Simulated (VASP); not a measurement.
# K4As (P4/mmm) in VASP: further runs

K4As is run at these levels: PBE; tasks: single point, relaxation of shape and atoms at fixed volume.

Program: VASP 6.6.1. These are calculated values, not measurements. Logs are shortened: lines on timing, memory, paths and dates and some standing lists are left out, and cuts for length are marked.

## (1) The cell of the first run

It takes space group P4/mmm (No. 123, tetragonal). Conventional cell: a = 5.546 Å, b = 5.546 Å, c = 7.848 Å, α = 90.00°, β = 90.00°, γ = 90.00°. K (site symmetry 2mm) has 2 As at 3.31 Å and 6 K at 3.63 to 4.22 Å within 4.4 Å. Within 4.4 Å of As (site symmetry 4/mmm) lie 8 K at 3.31 Å.

## (2) Single point, PBE (48.28 Å³/atom)

File INCAR:

```
SYSTEM = K4As
  ALGO = Normal
  EDIFF = 1E-6
  ENCUT = 500
  GGA = PE
  GGA_COMPAT = .FALSE.
  ISIF = 2
  ISMEAR = 0
  LASPH = .TRUE.
  LCHARG = .FALSE.
  LREAL = .FALSE.
  LWAVE = .FALSE.
  NBANDS = 28
  NELM = 120
  PREC = Accurate
  SIGMA = 0.1
```

File KPOINTS:

```
k-points
0
G
  8 8 6
  0 0 0
```

File POSCAR:

```
K4As
1.0
    5.5459433089      0.0000000000      0.0000000000
    0.0000000000      5.5459433089      0.0000000000
    0.0000000000      0.0000000000      7.8484364822
K As
4 1
Direct
    0.5000000000      0.0000000000      0.2310418699
    0.0000000000      0.5000000000      0.7689581301
    0.5000000000      0.0000000000      0.7689581301
    0.0000000000      0.5000000000      0.2310418699
    0.0000000000      0.0000000000      0.0000000000
```

Potentials or basis: VASP PAW PBE potentials, release 64 (K_sv, As).

Run with:

```console
cat potpaw_PBE.64/K_sv/POTCAR potpaw_PBE.64/As/POTCAR > POTCAR
mpirun -np 1 vasp_std > vasp.out
```

OUTCAR:

```text
SYSTEM = K4As
   EDIFF = 1E-6
   ENCUT = 500
   GGA = PE
   ISIF = 2
   ISMEAR = 0
   LASPH = .TRUE.
   LREAL = .FALSE.
   NELM = 120
   PREC = Accurate

 ion  position               nearest neighbor table
   1  0.500  0.000  0.231-   5 3.31   5 3.31   3 3.63
   2  0.000  0.500  0.769-   5 3.31   5 3.31   4 3.63
   3  0.500  0.000  0.769-   5 3.31   5 3.31   1 3.63
   4  0.000  0.500  0.231-   5 3.31   5 3.31   2 3.63
   5  0.000  0.000  0.000-   1 3.31   2 3.31   3 3.31   4 3.31   2 3.31   4 3.31   1 3.31   3 3.31

  LATTYP: Found a simple tetragonal cell.
 ALAT       =     5.5459433089
 C/A-ratio  =     1.4151670951

  Lattice vectors:

 A1 = (   5.5459433089,   0.0000000000,   0.0000000000)
 A2 = (   0.0000000000,   5.5459433089,   0.0000000000)
 A3 = (   0.0000000000,   0.0000000000,   7.8484364822)

Analysis of symmetry for initial positions (statically):
=====================================================================
 Subroutine PRICEL returns:
 Original cell was already a primitive cell.

 Routine SETGRP: Setting up the symmetry group for a
 simple tetragonal supercell.

 Subroutine GETGRP returns: Found 16 space group operations
 (whereof 16 operations were pure point group operations)
 out of a pool of 16 trial point group operations.

The static configuration has the point symmetry D_4h.

Analysis of symmetry for dynamics (positions and initial velocities):
=====================================================================
 Subroutine PRICEL returns:
 Original cell was already a primitive cell.

 Routine SETGRP: Setting up the symmetry group for a
 simple tetragonal supercell.

 Subroutine GETGRP returns: Found 16 space group operations
 (whereof 16 operations were pure point group operations)
 out of a pool of 16 trial point group operations.

The dynamic configuration has the point symmetry D_4h.

 Subroutine INISYM returns: Found 16 space group operations
 (whereof 16 operations are pure point group operations),
 and found     1 'primitive' translations

----------------------------------------------------------------------------------------

                                     Primitive cell

  volume of cell :     241.3982

  direct lattice vectors                    reciprocal lattice vectors
     5.545943309  0.000000000  0.000000000     0.180311977  0.000000000  0.000000000
     0.000000000  5.545943309  0.000000000     0.000000000  0.180311977  0.000000000
     0.000000000  0.000000000  7.848436482     0.000000000  0.000000000  0.127413913

  length of vectors
     5.545943309  5.545943309  7.848436482     0.180311977  0.180311977  0.127413913

  position of ions in fractional coordinates (direct lattice)
     0.500000000  0.000000000  0.231041870
     0.000000000  0.500000000  0.768958130
     0.500000000  0.000000000  0.768958130
     0.000000000  0.500000000  0.231041870
     0.000000000  0.000000000  0.000000000

  ion indices of the primitive-cell ions
   primitive index   ion index
                 1           1
                 2           2
                 3           3
                 4           4
                 5           5

----------------------------------------------------------------------------------------

 KPOINTS: k-points

Automatic generation of k-mesh.
 Grid dimensions read from file:
 generate k-points for:    8    8    6

 Generating k-lattice:

  Cartesian coordinates                     Fractional coordinates (reciprocal lattice)
     0.022538997  0.000000000  0.000000000     0.125000000  0.000000000  0.000000000
     0.000000000  0.022538997  0.000000000     0.000000000  0.125000000  0.000000000
     0.000000000  0.000000000  0.021235652     0.000000000  0.000000000  0.166666667

  Length of vectors
     0.022538997  0.022538997  0.021235652

  Shift w.r.t. Gamma in fractional coordinates (k-lattice)
     0.000000000  0.000000000  0.000000000

 Subroutine IBZKPT returns following result:
 ===========================================

 Found     60 irreducible k-points:

 Following reciprocal coordinates:
            Coordinates               Weight
  0.000000  0.000000  0.000000      1.000000
  0.125000  0.000000  0.000000      4.000000
  0.250000  0.000000  0.000000      4.000000
  0.375000  0.000000  0.000000      4.000000
  0.500000  0.000000  0.000000      2.000000
  0.125000  0.125000  0.000000      4.000000
[... 16 lines left out ...]
  0.375000  0.125000  0.166667     16.000000
  0.500000  0.125000  0.166667      8.000000
 [... further k-points ...]
   k-points           NKPTS =     60   k-points in BZ     NKDIM =     60   number of bands    NBANDS=     28
   number of dos      NEDOS =    301   number of ions     NIONS =      5
   total plane-waves  NPLWV =  96000
   dimension x,y,z NGX =    40 NGY =   40 NGZ =   60
   dimension x,y,z NGXF=    80 NGYF=   80 NGZF=  120
   ions per type =               4   1
   NGX,Y,Z   is equivalent  to a cutoff of  11.99, 11.99, 12.71 a.u.
   NGXF,Y,Z  is equivalent  to a cutoff of  23.98, 23.98, 25.42 a.u.
 SYSTEM =  K4As
   PREC   = accura    normal or accurate (medium, high low for compatibility)
   ISTART =      0    job   : 0-new  1-cont  2-samecut
   ICHARG =      2    charge: 1-file 2-atom 10-const
   ISPIN  =      1    spin polarized calculation?
   LNONCOLLINEAR =      F non collinear calculations
   LSORBIT =      F    spin-orbit coupling
   LASPH  =      T    aspherical Exc in radial PAW
   ENCUT  =  500.0 eV  36.75 Ry    6.06 a.u.  10.11 10.11 14.31*2*pi/ulx,y,z
   NELM   =    120;   NELMIN=  2; NELMDL= -5     # of ELM steps
   EDIFF  = 0.1E-05   stopping-criterion for ELM
   LREAL  =      F    real-space projection
   EDIFFG = 0.1E-04   stopping-criterion for IOM
   NSW    =      0    number of steps for IOM
   IBRION =     -1    ionic relax: 0-MD 1-quasi-New 2-CG
   NFREE  =      0    steps in history (QN), initial steepest desc. (CG)
   ISIF   =      2    stress and relaxation
   ISYM   =      2    0-nonsym 1-usesym 2-fastsym
   POTIM  = 0.5000    time-step for ionic-motion
   TEBEG  =    0.0;   TEEND  =   0.0 temperature during run
   PSTRESS=    0.0 pullay stress
   NELECT =      41.0000    total number of electrons
   NUPDOWN=      -1.0000    fix difference up-down
   EMIN   =  10.00;   EMAX   =-10.00  energy-range for DOS
   EFERMI =   0.00;   METHOD = LEGACY
   ISMEAR =     0;   SIGMA  =   0.10  broadening in eV -4-tet -1-fermi 0-gaus
   EFERMI_NEDOS =   21; number of points for ismear=-14 and -15
   IALGO  =     38    algorithm
   IMIX   =      4    mixing-type and parameters
     AMIX     =   0.40;   BMIX     =  1.00
     AMIX_MAG =   1.60;   BMIX_MAG =  1.00
  volume/ion in A,a.u.               =      48.28       325.81
  Fermi-wavevector in a.u.,A,eV,Ry     =   0.906619  1.713261 11.183416  0.821958
  Thomas-Fermi vector in A             =   2.030328
   LORBIT       =      0    0 simple, 1 ext, 2 COOP (PROOUT), +10 PAW based schemes
   GGA     = PE    functional components
   LHFCALC =     F    Hartree Fock is set to
   AEXX    =    0.0000 exact exchange contribution
   IVDW    =     0    specifies the selected vdW correction
   LEPSILON=     F    determine dielectric tensor
   LRPA    =     F    only Hartree local field effects (RPA)
 non-spin polarized calculation
 Gauss-broadening in eV      SIGMA  =   0.10
  energy-cutoff  :      500.00
  volume of cell :      241.40
 maximum number of plane-waves:      6152
   NGX = 21   NGY = 21   NGZ = 29

 number of electron      40.9999993 magnetization

 Free energy of the ion-electron system (eV)
  ---------------------------------------------------
  ext. energy  EPLUGINS =         0.00000000
  ---------------------------------------------------
  free energy    TOTEN  =        -9.82960361 eV

  energy without entropy =       -9.81149032  energy(sigma->0) =       -9.82054697

 E-fermi :   0.4940     XC(G=0):  -6.5280

 val. band max:        0.4929427790   @ k =   0.3750   0.1250   0.3333
 cond. band min:       0.4976250271   @ k =   0.5000   0.1250   0.3333
 fundamental gap:      0.0046822481
 Fermi energy:         0.4939543934

 k-point     1 :       0.0000    0.0000    0.0000
  band No.  band energies     occupation
      1     -30.9412      2.00000
      2     -30.9214      2.00000
      3     -30.9128      2.00000
      4     -30.8942      2.00000
      5     -14.6067      2.00000
      6     -14.5611      2.00000
[... 20 lines left out ...]
     27       3.6085      0.00000
     28       3.8810      0.00000

 k-point     2 :       0.1250    0.0000    0.0000
  band No.  band energies     occupation
      1     -30.9401      2.00000
      2     -30.9204      2.00000
      3     -30.9138      2.00000
      4     -30.8952      2.00000
      5     -14.6036      2.00000
      6     -14.5574      2.00000
[... 20 lines left out ...]
     27       3.8587      0.00000
     28       4.0131      0.00000

 k-point     3 :       0.2500    0.0000    0.0000
  band No.  band energies     occupation
      1     -30.9370      2.00000
      2     -30.9174      2.00000
      3     -30.9169      2.00000
      4     -30.8981      2.00000
      5     -14.5946      2.00000
      6     -14.5482      2.00000
[... 20 lines left out ...]
     27       3.8474      0.00000
     28       4.1417      0.00000

 k-point     4 :       0.3750    0.0000    0.0000
  band No.  band energies     occupation
      1     -30.9323      2.00000
      2     -30.9214      2.00000
      3     -30.9129      2.00000
      4     -30.9025      2.00000
      5     -14.5815      2.00000
      6     -14.5519      2.00000
[... 20 lines left out ...]
     27       3.8340      0.00000
     28       4.4094      0.00000

 k-point     5 :       0.5000    0.0000    0.0000
  band No.  band energies     occupation
      1     -30.9269      2.00000
      2     -30.9268      2.00000
      3     -30.9077      2.00000
      4     -30.9077      2.00000
      5     -14.5692      2.00000
      6     -14.5631      2.00000
[... 20 lines left out ...]
     27       4.1341      0.00000
     28       4.1668      0.00000

 k-point     6 :       0.1250    0.1250    0.0000
  band No.  band energies     occupation
      1     -30.9391      2.00000
      2     -30.9194      2.00000
      3     -30.9148      2.00000
      4     -30.8962      2.00000
      5     -14.6007      2.00000
      6     -14.5696      2.00000
[... 463 lines left out ...]
      5     -14.5894      2.00000
      6     -14.5681      2.00000
[... 20 lines left out ...]
     27       3.9738      0.00000
     28       4.2750      0.00000

 k-point    22 :       0.2500    0.1250    0.1667
  band No.  band energies     occupation
      1     -30.9355      2.00000
      2     -30.9173      2.00000
      3     -30.9170      2.00000
      4     -30.8995      2.00000
      5     -14.5815      2.00000
      6     -14.5717      2.00000
[... 20 lines left out ...]
     27       4.0573      0.00000
     28       4.5046      0.00000

 k-point    23 :       0.3750    0.1250    0.1667
  band No.  band energies     occupation
      1     -30.9312      2.00000
      2     -30.9212      2.00000
      3     -30.9132      2.00000
      4     -30.9035      2.00000
      5     -14.5700      2.00000
      6     -14.5683      2.00000
[... 20 lines left out ...]
     27       4.0868      0.00000
     28       4.2938      0.00000

 k-point    24 :       0.5000    0.1250    0.1667
  band No.  band energies     occupation
      1     -30.9262      2.00000
      2     -30.9262      2.00000
      3     -30.9084      2.00000
      4     -30.9083      2.00000
      5     -14.5666      2.00000
      6     -14.5579      2.00000
[... 20 lines left out ...]
     27       4.0705      0.00000
     28       4.0940      0.00000

 [... further k-points ...]
[... 5 lines left out ...]
  --------------------------------------------------------------------------------------
  -------------------------------------------------------------------------------------
  Total        1.3560805      1.3560805      1.3194583      0.0000000      0.0000000      0.0000000
  in kB        9.0004049      9.0004049      8.7573409      0.0000000      0.0000000      0.0000000
  external PRESSURE =       8.9193836 kB  Pullay stress =       0.0000000 kB

 VOLUME and BASIS-vectors are now :
 -----------------------------------------------------------------------------
  energy-cutoff  :      500.00
  volume of cell :      241.40
      direct lattice vectors                 reciprocal lattice vectors
     5.545943309  0.000000000  0.000000000     0.180311977  0.000000000  0.000000000
     0.000000000  5.545943309  0.000000000     0.000000000  0.180311977  0.000000000
     0.000000000  0.000000000  7.848436482     0.000000000  0.000000000  0.127413913

 POSITION                                       TOTAL-FORCE (eV/Angst)
 -----------------------------------------------------------------------------------
      2.77297      0.00000      1.81332        -0.000000      0.000000      0.004021
      0.00000      2.77297      6.03512        -0.000000     -0.000000     -0.004021
      2.77297      0.00000      6.03512        -0.000000     -0.000000     -0.004021
      0.00000      2.77297      1.81332         0.000000     -0.000000      0.004021
      0.00000      0.00000      0.00000        -0.000000     -0.000000      0.000000
 -----------------------------------------------------------------------------------
    total drift:                                0.000000     -0.000000     -0.000000

  FREE ENERGIE OF THE ION-ELECTRON SYSTEM (eV)
  ---------------------------------------------------
  free  energy   TOTEN  =        -9.8296036119 eV

  energy  without entropy=       -9.8114903201  energy(sigma->0) =       -9.82054697
```

Wall time 6.9 min (1 thread of Oxide Virtual Turin-like, shared host); peak memory 0.45 GiB.

What came out:

```
Free energy            : -9.8296 eV
Pressure               : 0.9 GPa
Largest force          : 0.004 eV/Å
Band gap on the k mesh : zero (an odd number of electrons rules out a gap without spin polarisation)
```

Forces on the atoms (eV/Å):
```
K    0.000  0.000  0.004
K    0.000  0.000 -0.004
K    0.000  0.000 -0.004
K    0.000  0.000  0.004
As   0.000  0.000  0.000
```

## (3) Single point, PBE (49.93 Å³/atom)

This run uses another cell than the first one, of 49.93 Å³/atom.

File INCAR:

```
PREC = Accurate ; ENCUT = 500
EDIFF = 1E-6 ; ISMEAR = 0
SIGMA = 0.1 ; LREAL = False
LASPH = True ; NELM = 120
ALGO = Normal ; ISIF = 2
LWAVE = False ; LCHARG = False
GGA = PE ; NBANDS = 28
GGA_COMPAT = False
```

File KPOINTS:

```
Automatic mesh
0
Gamma
  8 8 6
```

File POSCAR:

```
K4As
1.0
    5.5928188603      0.0000000000      0.0000000000
    0.0000000000      5.5928188603      0.0000000000
    0.0000000000      0.0000000000      7.9805204061
K As
4 1
Direct
    0.5000000000      0.0000000000      0.2279297123
    0.0000000000      0.5000000000      0.7720702877
    0.5000000000      0.0000000000      0.7720702877
    0.0000000000      0.5000000000      0.2279297123
    0.0000000000      0.0000000000      0.0000000000
```

Potentials or basis: VASP PAW PBE potentials, release 64 (K_sv, As).

Run with:

```console
cat potpaw_PBE.64/K_sv/POTCAR potpaw_PBE.64/As/POTCAR > POTCAR
mpirun -np 1 vasp_std > vasp.out
```

It took 7.5 min on 1 thread of Oxide Virtual Turin-like, shared host; peak memory 0.47 GiB.

It converged, with:

| Property | Result |
| --- | --- |
| Free energy | -9.8682 eV |
| Pressure | 0.6 GPa |
| Band gap on the k mesh | zero (an odd number of electrons rules out a gap without spin polarisation) |

Forces in eV/Å, atoms in the order of the input:
```
K    0.000  0.000  0.002
K    0.000  0.000 -0.002
K    0.000  0.000 -0.002
K    0.000  0.000  0.002
As   0.000  0.000  0.000
```

Levels at points of the mesh, in eV from the Fermi level:
| k point | band 17 | band 18 | band 19 | band 20 | band 21 | band 22 | band 23 | band 24 | band 25 | band 26 |
| --- | --- | --- | --- | --- | --- | --- | --- | --- | --- | --- |
| (0.00, 0.00, 0.00) | -8.84 | -1.30 | -1.27 | -0.59 | -0.59 | 1.11 | 1.63 | 2.93 | 2.93 | 2.95 |
| (0.50, 0.00, 0.00) | -8.77 | -1.50 | -0.82 | -0.54 | 0.16 | 0.23 | 1.86 | 2.20 | 2.91 | 3.21 |
| (0.50, 0.50, 0.00) | -8.71 | -1.20 | -1.20 | -0.44 | 0.60 | 1.15 | 1.38 | 1.67 | 1.67 | 2.92 |
| (0.00, 0.00, 0.50) | -8.83 | -1.81 | -0.58 | -0.58 | -0.09 | 0.02 | 2.33 | 2.73 | 2.96 | 2.96 |
| (0.50, 0.00, 0.50) | -8.76 | -1.34 | -1.07 | -0.53 | -0.15 | 0.95 | 1.68 | 2.52 | 3.33 | 3.44 |
| (0.50, 0.50, 0.50) | -8.71 | -1.10 | -1.10 | -0.55 | 0.74 | 1.08 | 1.21 | 1.21 | 1.62 | 3.69 |

## (4) Relaxation of shape and atoms at fixed volume, PBE (56.51 Å³/atom)

This run uses another cell than the first one, of 56.51 Å³/atom.

File INCAR:

```
SYSTEM = K4As
PREC     = Accurate       ! precision mode
ENCUT    = 500            ! plane-wave cutoff, eV
EDIFF    = 1E-7           ! SCF threshold, eV
ISMEAR   = 0              ! smearing method
SIGMA    = 0.1            ! smearing width, eV
LREAL    = .False.        ! projectors in reciprocal space
LASPH    = .True.         ! aspherical terms in the spheres
NELM     = 120            ! most SCF steps
ALGO     = Normal         ! electronic algorithm
ISIF     = 4              ! what is computed and relaxed
LWAVE    = .False.        ! write WAVECAR
LCHARG   = .False.        ! write CHGCAR
GGA      = PE             ! functional
IBRION   = 2              ! ionic algorithm
NSW      = 50             ! ionic steps
EDIFFG   = -0.01          ! ionic threshold
GGA_COMPAT= .False.      
NELMIN   = 4
```

File KPOINTS:

```
Automatic mesh
0
Gamma
  8 8 6
  0 0 0
```

File POSCAR:

```
K4As
1.0
    5.7781985602      0.0000000000      0.0000000000
    0.0000000000      5.7781985602      0.0000000000
    0.0000000000      0.0000000000      8.4625963960
K As
4 1
Direct
    0.5000000000      0.0000000000      0.2180079831
    0.0000000000      0.5000000000      0.7819920169
    0.5000000000      0.0000000000      0.7819920169
    0.0000000000      0.5000000000      0.2180079831
    0.0000000000      0.0000000000      0.0000000000
```

Run with:

```console
cat potpaw_PBE.64/K_sv/POTCAR potpaw_PBE.64/As/POTCAR > POTCAR
mpirun -np 1 vasp_std > vasp.out
```

It took 27 min on 1 thread of Oxide Virtual Turin-like, shared host; peak memory 0.53 GiB.

The run converged. Its results:

* Free energy: -9.9080 eV
* Energy gained by relaxing: 0.3 meV/atom
* Ionic steps: 6
* Pressure after relaxing: -0.1 GPa
* Band gap on the k mesh: zero (an odd number of electrons rules out a gap without spin polarisation)

The path:
```csv
step,energy change (eV),largest force (eV/Å),pressure (GPa),volume (Å³)
1,0.0000,0.0297,-0.23,282.55
2,-0.0002,0.0280,-0.22,282.55
3,-0.0007,0.0226,-0.21,282.55
4,-0.0014,0.0117,-0.18,282.55
5,-0.0014,0.0102,-0.12,282.55
6,-0.0016,0.0001,-0.15,282.55
```

Final structure:
```
K As
1.0
     5.75786    0.00000    0.00000
     0.00000    5.75786    0.00000
     0.00000    0.00000    8.52249
K As
4 1
Direct
  0.50000 0.00000 0.21525
  0.00000 0.50000 0.78475
  0.50000 0.00000 0.78475
  0.00000 0.50000 0.21525
  0.00000 0.00000 0.00000
```

Levels at points of the mesh, in eV from the Fermi level:
```tsv
k point	band 19	band 20	band 21	band 22	band 23	band 24
(0.00, 0.00, 0.00)	-1.23	-0.61	-0.61	0.98	1.40	2.83
(0.50, 0.00, 0.00)	-0.83	-0.56	0.18	0.24	1.53	2.04
(0.50, 0.50, 0.00)	-1.19	-0.48	0.58	1.23	1.40	1.53
(0.00, 0.00, 0.50)	-0.61	-0.61	-0.17	-0.10	2.22	2.52
(0.50, 0.00, 0.50)	-1.02	-0.56	-0.10	0.87	1.47	2.04
(0.50, 0.50, 0.50)	-1.12	-0.56	0.80	0.96	1.15	1.15
```

## (5) The runs side by side

```csv
task,cell,gap on the mesh (eV),pressure (GPa)
single point,"a = 5.546, b = 5.546, c = 7.848 Å, 5 atoms, atomic positions A",none,0.9
single point,"a = 5.593, b = 5.593, c = 7.981 Å, 5 atoms, atomic positions B",none,0.6
relaxation of shape and atoms at fixed volume,"relaxed from a = 5.778, b = 5.778, c = 8.463 Å, 5 atoms, atomic positions C",none,-0.1
```

Alike in all rows: level PBE; potentials or basis VASP PAW PBE potentials, release 64 (K_sv, As); no spin polarisation; k mesh 8 × 8 × 6; cutoff (eV) 500; smearing gaussian 0.1 eV.

Absolute energies hang on the potentials; compare differences alone.
